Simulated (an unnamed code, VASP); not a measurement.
# One calculation of Ti3Ag, two programs

Contents of INCAR:

```
PREC     = Accurate       # precision mode
ENCUT    = 520            # plane-wave cutoff, eV
EDIFF    = 1E-6           # SCF threshold, eV
ISMEAR   = -1             # smearing method
SIGMA    = 0.08           # smearing width, eV
LREAL    = False          # projectors in reciprocal space
LASPH    = True           # aspherical terms in the spheres
NELM     = 60             # most SCF steps
ALGO     = Normal         # electronic algorithm
ISIF     = 2              # what is computed and relaxed
LWAVE    = False          # write WAVECAR
LCHARG   = True           # write CHGCAR
GGA      = CA             # functional
LELF     = True           # ELF
LVHAR    = True         
NBANDS   = 32             # bands
```

Contents of KPOINTS:

```
Automatic mesh
0
Gamma
  9 9 9
```

The input POSCAR:

```
Ti3Ag
1.0
    4.2691188875      0.0000000000      0.0000000000
    0.0000000000      4.2691188875      0.0000000000
    0.0000000000      0.0000000000      4.0274706486
Ti Ag
3 1
Direct
    0.0000000000      0.5000000000      0.5000000000
    0.5000000000      0.0000000000      0.5000000000
    0.5000000000      0.5000000000      0.0000000000
    0.0000000000      0.0000000000      0.0000000000
```

Input for the unnamed code:

```yaml
crystal:
  lattice:
    - [4.2691188875, 0.0, 0.0]
    - [0.0, 4.2691188875, 0.0]
    - [0.0, 0.0, 4.0274706486]
  atoms:
    - { symbol: Ti, position: [0.0, 0.5, 0.5] }
    - { symbol: Ti, position: [0.5, 0.0, 0.5] }
    - { symbol: Ti, position: [0.5, 0.5, 0.0] }
    - { symbol: Ag, position: [0.0, 0.0, 0.0] }
kpoints:
  mp_grid: { grid: [9, 9, 9] }
  band_path:
    path:
      - [0.0, 0.0, 0.0]
      - [0.0, 0.5, 0.0]
      - [0.5, 0.5, 0.0]
      - [0.0, 0.0, 0.0]
      - [0.0, 0.0, 0.5]
      - [0.0, 0.5, 0.5]
      - [0.5, 0.5, 0.5]
      - [0.0, 0.0, 0.5]
      - [0.0, 0.5, 0.0]
    npoints: 5
scf:
  occupations: { method: fermi_dirac, width: 0.08 }
hamiltonian:
  xc: lda
  pseudopotentials: { kind: all_electron, lapw: { basis_error: 0.0005 } }
output:
  forces: true
  stress: true
  eigenvalues: true
```

Change from the starting cell: volume scaled by 1.06.

Alike in both runs: task single point; functional LDA; k mesh 9 × 9 × 9; occupations fermi-dirac, width 0.08 eV; no spin polarisation.

|  | VASP | unnamed code |
| --- | --- | --- |
| version | VASP 6.6.1 | unnamed code |
| potentials or method | VASP PAW LDA potentials, release 64 (Ti_sv, Ag), cutoff 520 eV | all-electron LAPW, scalar-relativistic |

The unnamed code gave:

* pressure (GPa): -14.6
* traceless stress, the component that is largest in VASP (GPa): 1.36

Question: What did VASP give for the same quantities?

Answer: Pressure (GPa): -14.5; traceless stress, the component that is largest in VASP (GPa): 1.35.

LDA's correlation is that of Perdew and Zunger in VASP and of Perdew and Wang (1992) in the unnamed code. The unnamed code ran all-electron here, and VASP with PAW potentials.

Time and hardware:

|  | unnamed code | VASP |
| --- | --- | --- |
| wall time | 92 s | not given |
| run on | 1 thread | 1 core |
| processor | Arm Neoverse V1 | Intel Xeon Platinum 8559C (Emerald Rapids) |
| launch command | `dft run input.yaml --threads 1 --pin off --max-ram 4096MiB --backend cpu --events-out ev --progress --plain --runs-dir out` | `mpirun -np 1 vasp_std > vasp.out` |

Each run was timed once on a host shared with other jobs, which can slow it. A run may also have computed things that aren't shown. The unnamed code was a development build.
